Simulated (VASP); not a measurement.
# CeO (Pm-3m) in VASP: notebook

Runs on CeO. Level: LDA. Tasks: single point.

Everything below comes from runs of VASP 6.6.1. Logs are shortened: lines on timing, memory, paths and dates and some standing lists are left out, and cuts for length are marked.

## 1. The cell of the first run

Symmetry: Pm-3m, No. 221, cubic system. Conventional cell: a = 2.888 Å, b = 2.888 Å, c = 2.888 Å, α = 90.00°, β = 90.00°, γ = 90.00°. Ce (site symmetry m-3m) has 8 O at 2.50 Å and 6 Ce at 2.89 Å within 3.3 Å. O (site symmetry m-3m) has 8 Ce at 2.50 Å and 6 O at 2.89 Å within 3.3 Å.

## 2. Single point, LDA, collinear spin, ferromagnetic start

File INCAR:

```
SYSTEM = CeO
ALGO = Normal
EDIFF = 1E-6
ENCUT = 600
GGA = CA
GGA_COMPAT = .False.
ISIF = 2
ISMEAR = 0
ISPIN = 2
LASPH = .True.
LCHARG = .False.
LMAXMIX = 6
LORBIT = 11
LREAL = .False.
LWAVE = .False.
MAGMOM = 1.1 0
NBANDS = 20
NELM = 200
NUPDOWN = 1.1
PREC = Accurate
SIGMA = 0.05
```

File KPOINTS:

```
k-points
0
Gamma
  7 7 7
  0 0 0
```

File POSCAR:

```
CeO
1.0
    2.8880971600      0.0000000000      0.0000000000
    0.0000000000      2.8880971600      0.0000000000
    0.0000000000      0.0000000000      2.8880971600
Ce O
1 1
Direct
    0.0000000000      0.0000000000      0.0000000000
    0.5000000000      0.5000000000      0.5000000000
```

Potentials or basis: VASP PAW LDA potentials, release 64 (Ce, O).

Launch:

```console
$ cat potpaw_LDA.64/Ce/POTCAR potpaw_LDA.64/O/POTCAR > POTCAR
$ mpirun -np 1 vasp_std > vasp.out
```

OUTCAR:

```text
SYSTEM = CeO
   EDIFF = 1E-6
   ENCUT = 600
   GGA = CA
   ISIF = 2
   ISMEAR = 0
   ISPIN = 2
   LASPH = .True.
   LORBIT = 11
   LREAL = .False.
   NELM = 200
   NUPDOWN = 1.1
   PREC = Accurate

 ion  position               nearest neighbor table
   1  0.000  0.000  0.000-   2 2.50   2 2.50   2 2.50   2 2.50   2 2.50   2 2.50   2 2.50   2 2.50

   2  0.500  0.500  0.500-   1 2.50   1 2.50   1 2.50   1 2.50   1 2.50   1 2.50   1 2.50   1 2.50

  LATTYP: Found a simple cubic cell.
 ALAT       =     2.8880971600

  Lattice vectors:

 A1 = (   2.8880971600,   0.0000000000,   0.0000000000)
 A2 = (   0.0000000000,   2.8880971600,   0.0000000000)
 A3 = (   0.0000000000,   0.0000000000,   2.8880971600)

Analysis of symmetry for initial positions (statically):
=====================================================================
 Subroutine PRICEL returns:
 Original cell was already a primitive cell.

 Routine SETGRP: Setting up the symmetry group for a
 simple cubic supercell.

 Subroutine GETGRP returns: Found 48 space group operations
 (whereof 48 operations were pure point group operations)
 out of a pool of 48 trial point group operations.

The static configuration has the point symmetry O_h .

Analysis of symmetry for dynamics (positions and initial velocities):
=====================================================================
 Subroutine PRICEL returns:
 Original cell was already a primitive cell.

 Routine SETGRP: Setting up the symmetry group for a
 simple cubic supercell.

 Subroutine GETGRP returns: Found 48 space group operations
 (whereof 48 operations were pure point group operations)
 out of a pool of 48 trial point group operations.

The dynamic configuration has the point symmetry O_h .

Analysis of structural, dynamic, and magnetic symmetry:
=====================================================================
 Subroutine PRICEL returns:
 Original cell was already a primitive cell.

 Routine SETGRP: Setting up the symmetry group for a
 simple cubic supercell.

 Subroutine GETGRP returns: Found 48 space group operations
 (whereof 48 operations were pure point group operations)
 out of a pool of 48 trial point group operations.

The overall configuration has the point symmetry O_h .

[... 111 lines left out ...]
   IMIX   =      4    mixing-type and parameters
     AMIX     =   0.40;   BMIX     =  1.00
     AMIX_MAG =   1.60;   BMIX_MAG =  1.00
  volume/ion in A,a.u.               =      12.04        81.28
  Fermi-wavevector in a.u.,A,eV,Ry     =   1.485550  2.807282 30.026127  2.206858
  Thomas-Fermi vector in A             =   2.598947
   LORBIT       =     11    0 simple, 1 ext, 2 COOP (PROOUT), +10 PAW based schemes
   GGA     = CA    functional components
   LHFCALC =     F    Hartree Fock is set to
   AEXX    =    0.0000 exact exchange contribution
   IVDW    =     0    specifies the selected vdW correction
   LEPSILON=     F    determine dielectric tensor
   LRPA    =     F    only Hartree local field effects (RPA)
 spin polarized calculation
 Gauss-broadening in eV      SIGMA  =   0.05
  energy-cutoff  :      600.00
  volume of cell :       24.09
 maximum number of plane-waves:       812
 NGX is ok and might be reduce to    24

 number of electron      17.9999998 magnetization       1.1000001

 Free energy of the ion-electron system (eV)
  ---------------------------------------------------
  ext. energy  EPLUGINS =         0.00000000
  ---------------------------------------------------
  free energy    TOTEN  =       -17.04225099 eV

  energy without entropy =      -17.03751107  energy(sigma->0) =      -17.03988103

 E-fermi :  13.0683     XC(G=0): -13.5443

 val. band max:       13.3272429538   @ k =   0.2857   0.2857   0.0000
 cond. band min:      13.0686037805   @ k =   0.4286   0.1429   0.1429
 fundamental gap:     -0.2586391733
 Fermi energy:        13.3473657881

 spin component 1

 k-point     1 :       0.0000    0.0000    0.0000
  band No.  band energies     occupation
      1     -22.8119      1.00000
      2      -6.8549      1.00000
      3      -3.2934      1.00000
      4      -3.2934      1.00000
      5      -3.2934      1.00000
      6       8.8174      1.00000
[... 436 lines left out ...]
      6       4.3302      1.00000
[... 12 lines left out ...]
     19      24.9986      0.00000
     20      24.9986      0.00000
 Fermi energy:        13.0682937896

 spin component 2

 k-point     1 :       0.0000    0.0000    0.0000
  band No.  band energies     occupation
      1     -22.3900      1.00000
      2      -6.8102      1.00000
      3      -2.9210      1.00000
      4      -2.9210      1.00000
      5      -2.9210      1.00000
      6       8.8900      1.00000
[... 449 lines left out ...]
     19      25.3980      0.00000
     20      25.3980      0.00000

------------------------ aborting loop because EDIFF is reached ----------------------------------------

  FORCE on cell =-STRESS in cart. coord.  units (eV):
  Direction    XX          YY          ZZ          XY          YZ          ZX
  --------------------------------------------------------------------------------------
  -------------------------------------------------------------------------------------
  Total        4.1112037      4.1112037      4.1112037      0.0000000      0.0000000      0.0000000
  in kB      273.4287495    273.4287495    273.4287495      0.0000000      0.0000000      0.0000000
  external PRESSURE =     273.4287495 kB  Pullay stress =       0.0000000 kB

 VOLUME and BASIS-vectors are now :
 -----------------------------------------------------------------------------
  energy-cutoff  :      600.00
  volume of cell :       24.09
      direct lattice vectors                 reciprocal lattice vectors
     2.888097160  0.000000000  0.000000000     0.346248739  0.000000000  0.000000000
     0.000000000  2.888097160  0.000000000     0.000000000  0.346248739  0.000000000
     0.000000000  0.000000000  2.888097160     0.000000000  0.000000000  0.346248739

 POSITION                                       TOTAL-FORCE (eV/Angst)
 -----------------------------------------------------------------------------------
      0.00000      0.00000      0.00000         0.000000      0.000000      0.000000
      1.44405      1.44405      1.44405         0.000000      0.000000      0.000000
 -----------------------------------------------------------------------------------
    total drift:                                0.000000      0.000000     -0.000000

  FREE ENERGIE OF THE ION-ELECTRON SYSTEM (eV)
  ---------------------------------------------------
  free  energy   TOTEN  =       -17.0422509926 eV

  energy  without entropy=      -17.0375110705  energy(sigma->0) =      -17.03988103

 total charge

# of ion       s       p       d       f       tot
--------------------------------------------------
    1        2.038   5.683   1.298   1.355  10.373
    2        1.552   3.458   0.000   0.000   5.010
--------------------------------------------------
tot          3.590   9.140   1.298   1.355  15.383

 magnetization (x)

# of ion       s       p       d       f       tot
--------------------------------------------------
    1        0.003   0.007   0.157   0.874   1.041
    2        0.005  -0.008   0.000   0.000  -0.003
--------------------------------------------------
tot          0.008  -0.001   0.157   0.874   1.038
```

stdout:

```text
POSCAR found type information on POSCAR CeO
 POSCAR found :  2 types and       2 ions
 scaLAPACK will be used
 LDA part: xc-table for (Slater(with rela. corr.)+CA(PZ))
 , standard interpolation
 POSCAR, INCAR and KPOINTS ok, starting setup
 FFT: planning ... GRIDC
 FFT: planning ... GRID_SOFT
 FFT: planning ... GRID
 WAVECAR not read
 entering main loop
```

It took 21 s on 1 thread of Intel Xeon 8481C, shared host; peak memory 0.16 GiB.

What came out:

```
Free energy                                           : -17.0423 eV
Pressure                                              : 27.3 GPa
Net moment                                            : 1.10 μB per cell
Site moments                                          : Ce +1.04; O -0.00 μB
Valence electrons inside the program's atomic spheres : Ce 10.37; O 5.01
```

Caveat: the magnetic or orbital state may not be the lowest; the cell stands under pressure; spin-orbit coupling is left out, which moves the levels of the heavy elements; the total moment is fixed, so each spin has its own Fermi level and the state may be an excited one; semilocal functionals describe open f shells poorly, which spoils levels, moments and volumes.

## 3. Single point, LDA

File INCAR:

```
ALGO     = Normal         # electronic algorithm
EDIFF    = 1E-6           # SCF threshold, eV
ENCUT    = 600            # plane-wave cutoff, eV
GGA      = CA             # functional
GGA_COMPAT= F            
ISIF     = 2              # what is computed and relaxed
ISMEAR   = 0              # smearing method
LASPH    = T              # aspherical terms in the spheres
LCHARG   = T              # write CHGCAR
LELF     = T              # ELF
LMAXMIX  = 6              # l up to which the mixer works
LREAL    = F              # projectors in reciprocal space
LVHAR    = T            
LWAVE    = F              # write WAVECAR
NBANDS   = 16             # bands
NELM     = 200            # most SCF steps
PREC     = Accurate       # precision mode
SIGMA    = 0.05           # smearing width, eV
```

File KPOINTS:

```
k-points
0
Gamma
  7 7 7
```

POSCAR is that of step 2.

Potentials or basis: VASP PAW LDA potentials, release 64 (Ce, O).

Launch:

```console
$ cat potpaw_LDA.64/Ce/POTCAR potpaw_LDA.64/O/POTCAR > POTCAR
$ mpirun -np 1 vasp_std > vasp.out
```

Wall time 11 s (1 thread of Intel Xeon (Emerald Rapids), shared host); peak memory 0.14 GiB.

Results (log left out):

| Property | Result |
| --- | --- |
| Free energy | -17.0664 eV |
| Pressure | 24.8 GPa |
| Band gap on the k mesh | zero (bands 9 and 10 overlap by 3.72 eV) |

Levels at points of the mesh, in eV from the Fermi level:
```tsv
k point	band 6	band 7	band 8	band 9	band 10	band 11	band 12	band 13
(0.00, 0.00, 0.00)	-4.49	-4.49	-4.49	-3.15	-3.15	0.26	0.26	0.26
```

Caveat: the cell stands under pressure; spin-orbit coupling is left out, which moves the levels of the heavy elements; the run has no spin polarisation; semilocal functionals describe open f shells poorly, which spoils levels, moments and volumes. Spin polarisation is off, so any magnetic state and its effect on volume and gap are missing.

The gap in the log of VASP goes by the Fermi energy; the results here count the filled bands.